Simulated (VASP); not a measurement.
SiO2: single point with PBE

The system is SiO2.

```xyz
6
Lattice="4.2325 0.0000 0.0000 0.0000 4.2325 0.0000 0.0000 0.0000 2.6917" Properties=species:S:1:pos:R:3 pbc="T T T"
Si    0.0000    0.0000    0.0000
Si    2.1162    2.1162    1.3458
O     1.2993    1.2993    0.0000
O     2.9332    2.9332    0.0000
O     0.8169    3.4156    1.3458
O     3.4156    0.8169    1.3458
```

```json
{
 "Program": "VASP 6.6.1",
 "Task": "single point",
 "Functional": "PBE",
 "Potentials or basis": "VASP PAW PBE potentials, release 64 (Si, O)",
 "Cutoff": "600 eV",
 "k mesh": "6 × 6 × 8",
 "Occupations": "gaussian, width 0.1 eV",
 "Spin": "no spin polarisation"
}
```

```json
{
  "Pressure": "0.1 GPa",
  "Largest force": "0.037 eV/Å",
  "Band gap on the k mesh": "5.04 eV"
}
```

Forces in eV/Å, atoms in the order of the input:
```
Si   0.000  0.000  0.000
Si   0.000  0.000  0.000
O   -0.026 -0.026  0.000
O    0.026  0.026  0.000
O    0.026 -0.026  0.000
O   -0.026  0.026  0.000
```

Stress tensor (GPa, compression positive):
```
0.02 0.00 0.00
0.00 0.02 0.00
0.00 0.00 0.13
```

Levels at points of the mesh, in eV from the valence-band top:
```csv
k point,band 12,band 13,band 14,band 15,band 16,band 17,band 18,band 19,band 20,band 21
"(0.00, 0.00, 0.00)",-3.03,-2.51,-0.85,-0.85,0.00,5.04,6.59,8.29,8.29,11.09
"(0.50, 0.00, 0.00)",-3.70,-2.62,-2.62,-1.04,-1.04,7.30,7.30,8.88,8.88,10.78
"(0.50, 0.50, 0.00)",-3.15,-2.54,-2.54,-2.17,-2.17,7.02,7.02,9.78,9.78,12.69
"(0.00, 0.00, 0.50)",-4.46,-2.88,-2.88,-2.57,-2.57,8.65,8.65,12.22,12.22,12.34
"(0.50, 0.00, 0.50)",-3.80,-2.21,-2.21,-1.67,-1.67,8.45,8.45,9.46,9.46,12.12
"(0.50, 0.50, 0.50)",-4.34,-1.73,-1.73,-1.47,-1.47,6.83,6.83,10.70,10.70,11.60
```

Wall time 100 s on 1 thread of Intel Xeon 8481C (shared host), peak memory 0.2 GiB.

A k mesh can miss the band edges.
